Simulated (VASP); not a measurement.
Set up this calculation in VASP 6.6.1, as the native input.

```yaml
Task: single point
Functional: LDA
Potentials_or_basis: VASP PAW LDA potentials, release 64 (Fe)
Cutoff: 520 eV
k_mesh: 16 × 16 × 16
Occupations: fermi-dirac, width 0.1 eV
Spin: no spin polarisation
Dipole_correction: no
Further_INCAR_settings: ALGO = Normal; EDIFF = 1e-07; NBANDS = 10
```

The structure of Fe lies in POSCAR:

```
Fe
1.0
    2.1831281732      0.0000000000      0.0000000000
    0.0000000000      2.1831281732      0.0000000000
    0.0000000000      0.0000000000      2.1831281732
Fe
1
Direct
    0.0000000000      0.0000000000      0.0000000000
```

This cell differs from its parent crystal: volume scaled by 0.96.

One way to write it, as run:

INCAR

```
SYSTEM = Fe
ALGO = Normal ; EDIFF = 1E-7
ENCUT = 520 ; GGA = CA
ISIF = 2 ; ISMEAR = -1
LASPH = .TRUE. ; LCHARG = .FALSE.
LREAL = .FALSE. ; LWAVE = .FALSE.
NBANDS = 10 ; NELM = 100
PREC = Accurate ; SIGMA = 0.1
```

KPOINTS

```
k-points
0
G
  16 16 16
  0 0 0
```

Potentials or basis: VASP PAW LDA potentials, release 64 (Fe).

Launch:

```bash
$ cat potpaw_LDA.64/Fe/POTCAR > POTCAR
$ mpirun -np 1 vasp_std > vasp.out
```

It gave:

- Pressure: 10.2 GPa
- Band gap on the k mesh: zero (band 4 reaches 9.45 eV, above the bottom of band 5 at 6.10 eV)

Caveat: the run has no spin polarisation.

It took 14 s on 1 thread of Intel Xeon 6975P-C (shared host), peak memory 0.12 GiB.
